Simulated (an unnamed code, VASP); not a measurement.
One calculation of BRu4, two programs

File INCAR:

```
SYSTEM = BRu4
PREC     = Accurate       ! precision mode
ENCUT    = 500            ! plane-wave cutoff, eV
EDIFF    = 1E-6           ! SCF threshold, eV
ISMEAR   = 0              ! smearing method
SIGMA    = 0.1            ! smearing width, eV
LREAL    = .False.        ! projectors in reciprocal space
LASPH    = .True.         ! aspherical terms in the spheres
NELM     = 200            ! most SCF steps
ALGO     = Normal         ! electronic algorithm
ISIF     = 2              ! what is computed and relaxed
LWAVE    = .False.        ! write WAVECAR
LCHARG   = .False.        ! write CHGCAR
ISPIN    = 2              ! spin polarisation
MAGMOM   = 0 0 1 1 1 1 1 1 1 1 ! initial moments
LORBIT   = 11             ! projections on sites
LMAXMIX  = 4              ! l up to which the mixer works
GGA      = PE             ! functional
NBANDS   = 74             ! bands
GGA_COMPAT= .False.
```

File KPOINTS:

```
Automatic mesh
0
Gamma
  6 6 1
  0 0 0
```

Contents of POSCAR:

```
BRu4
1.0
    2.7828984360      0.0000000000      0.0000000000
   -1.3914492180      2.4100607417      0.0000000000
    0.0000000000      0.0000000000     18.4789470840
B Ru
2 8
Direct
    0.6666666667      0.3333333333      0.2500000000
    0.3333333333      0.6666666667      0.7500000000
    0.3333333333      0.6666666667      0.1724706305
    0.3333333333      0.6666666667      0.3275293695
    0.6666666667      0.3333333333      0.0568272956
    0.3333333333      0.6666666667      0.9431727044
    0.6666666667      0.3333333333      0.8275293695
    0.6666666667      0.3333333333      0.6724706305
    0.3333333333      0.6666666667      0.5568272956
    0.6666666667      0.3333333333      0.4431727044
```

Input for the unnamed code:

```yaml
crystal:
  lattice:
    - [2.782898436, 0.0, 0.0]
    - [-1.391449218, 2.4100607417, 0.0]
    - [0.0, 0.0, 18.478947084]
  atoms:
    - { symbol: B, position: [0.6666666667, 0.3333333333, 0.25] }
    - { symbol: B, position: [0.3333333333, 0.6666666667, 0.75] }
    - { symbol: Ru, position: [0.3333333333, 0.6666666667, 0.1724706305], spin: 1.0 }
    - { symbol: Ru, position: [0.3333333333, 0.6666666667, 0.3275293695], spin: 1.0 }
    - { symbol: Ru, position: [0.6666666667, 0.3333333333, 0.0568272956], spin: 1.0 }
    - { symbol: Ru, position: [0.3333333333, 0.6666666667, 0.9431727044], spin: 1.0 }
    - { symbol: Ru, position: [0.6666666667, 0.3333333333, 0.8275293695], spin: 1.0 }
    - { symbol: Ru, position: [0.6666666667, 0.3333333333, 0.6724706305], spin: 1.0 }
    - { symbol: Ru, position: [0.3333333333, 0.6666666667, 0.5568272956], spin: 1.0 }
    - { symbol: Ru, position: [0.6666666667, 0.3333333333, 0.4431727044], spin: 1.0 }
basis:
  ecutwfc: 420
kpoints:
  mp_grid: { grid: [6, 6, 1] }
hamiltonian:
  xc: pbe
scf:
  occupations: { method: gaussian, width: 0.1 }
  lower_state_search: "off"
output:
  forces: true
  stress: true
  eigenvalues: true
  populations: true
magnetization:
  spin_polarized: true
```

Alike in both runs: task single point; functional PBE; k mesh 6 × 6 × 1; occupations gaussian, width 0.1 eV; collinear spin.

```csv
,VASP,unnamed code
version,VASP 6.6.1,unnamed code
potentials or method,"VASP PAW PBE potentials, release 64 (B, Ru_pv)","scalar-relativistic, plane waves, PAW"
plane-wave cutoff (eV),500,420
valence electrons in the cell,118,134
```

```tsv
	VASP	unnamed code	unnamed code less VASP
gap on the k mesh at the Fermi level (eV)	none	none	-
pressure (GPa)	0.2	0.2	+0.03
traceless stress, the component that is largest in VASP (GPa)	0.82	0.84	+0.021
rms of the force components (eV/Å)	0.143	0.141	-0.0012
net moment per atom (μB)	0.00	0.00	0.000
```

Atom by atom the forces differ by 0.007 eV/Å (rms over components). A gap of «none» marks a metal or a gap that the smearing closes. VASP's potentials hold 118 valence electrons a cell and the unnamed code's 134, so a difference there can come from the potentials and not from the codes. The unnamed code's warnings: seeded moment not kept.

The k mesh is coarse, so the values compare programs but aren't converged.

Cost of the runs:

|  | unnamed code | VASP |
| --- | --- | --- |
| wall time | 8.3 s | not given |
| run on | 1 thread | 1 core |
| processor | Intel Xeon 6975P-C (Granite Rapids) | virtual AMD Turin |
| launch command | `dft run input.yaml --threads 1 --pin off --max-ram 2560MiB --backend cpu --events-out ev --progress --plain --runs-dir out` | `mpirun -np 1 vasp_std > vasp.out` |

Each run was timed once on a shared host, so it is rough. A time includes anything else that the run computed. The unnamed code was a development build. These times show the scale of the cost.
